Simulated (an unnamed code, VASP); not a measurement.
## AlAs: VASP beside the unnamed code

File INCAR:

```
SYSTEM = AlAs
PREC = Accurate
ENCUT = 500
EDIFF = 1E-6
ISMEAR = 0
SIGMA = 0.025
LREAL = .FALSE.
LASPH = .TRUE.
NELM = 120
ALGO = Normal
ISIF = 2
LWAVE = .FALSE.
LCHARG = .FALSE.
GGA = PE
NBANDS = 11
GGA_COMPAT = .FALSE.
```

KPOINTS

```
regular mesh
0
G
  8 8 8
  0 0 0
```

Contents of POSCAR:

```
AlAs
1.0
    0.0000000000      2.8304000000      2.8304000000
    2.8304000000      0.0000000000      2.8304000000
    2.8304000000      2.8304000000      0.0000000000
As Al
1 1
Direct
    0.7500000000      0.7500000000      0.7500000000
    0.0000000000      0.0000000000      0.0000000000
```

Contents of input.yaml:

```yaml
crystal:
  lattice:
    - [0.0, 2.8304, 2.8304]
    - [2.8304, 0.0, 2.8304]
    - [2.8304, 2.8304, 0.0]
  atoms:
    - { symbol: As, position: [0.75, 0.75, 0.75] }
    - { symbol: Al, position: [0.0, 0.0, 0.0] }
kpoints:
  mp_grid: { grid: [8, 8, 8] }
scf:
  occupations: { method: gaussian, width: 0.025 }
hamiltonian:
  xc: pbe
  pseudopotentials: { kind: all_electron, lapw: { basis_error: 0.001 } }
output:
  forces: true
  stress: true
  eigenvalues: true
```

Alike in both runs: task single point; functional PBE; k mesh 8 × 8 × 8; occupations gaussian, width 0.025 eV; no spin polarisation.

|  | VASP | unnamed code |
| --- | --- | --- |
| version | VASP 6.6.1 | unnamed code |
| potentials or method | VASP PAW PBE potentials, release 64 (As, Al), cutoff 500 eV | all-electron LAPW, scalar-relativistic |

```tsv
	VASP	unnamed code	unnamed code less VASP
gap on the k mesh at the Fermi level (eV)	1.43	1.44	+0.008
least direct gap on the mesh (eV)	2.06	2.05	-0.008
pressure (GPa)	2.8	2.6	-0.20
```

The unnamed code ran all-electron here, and VASP with PAW potentials.

Time and hardware:

- unnamed code: 8 s of wall time on 1 thread of an Arm Neoverse V2, started by `dft run input.yaml --threads 1 --pin off --max-ram 3072MiB --backend cpu --events-out ev --progress --plain --runs-dir out`.

Each run was timed once on a shared host, so it is rough. A time includes anything else that the run computed. The unnamed code was a development build. These times show the scale of the cost.
